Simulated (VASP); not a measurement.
MgO: vibrations by perturbation theory with PBE

Crystal: MgO.

```xyz
2
Lattice="0.0000 2.1250 2.1250 2.1250 0.0000 2.1250 2.1250 2.1250 0.0000" Properties=species:S:1:pos:R:3 pbc="T T T"
Mg    0.0000    0.0000    0.0000
O     2.1250    2.1250    2.1250
```

```yaml
Program: VASP 6.6.1
Task: vibrations by perturbation theory
Functional: PBE
Potentials_or_basis: VASP PAW PBE potentials, release 64 (Mg, O)
Cutoff: 600 eV
k_mesh: 4 × 4 × 4
Occupations: fermi-dirac, width 0.05 eV
Spin: no spin polarisation
Dipole_correction: no
Further_INCAR_settings: ALGO = Normal; EDIFF = 1e-08; NBANDS = 11; IBRION = 8; NSW = 1
```

```
Highest phonon frequency at Γ, LO-TO splitting left out : 369 cm⁻¹
```

Phonon frequencies in cm⁻¹ (negative: imaginary):
| q point | frequencies |
| --- | --- |
| (0.000, 0.000, 0.000) | 0 0 0 369 369 369 |

Run time: 49 s on 1 thread of Intel Xeon 8481C (shared host), peak memory 0.15 GiB.

Caveat: the k points lie up to 0.64 Å⁻¹ apart.
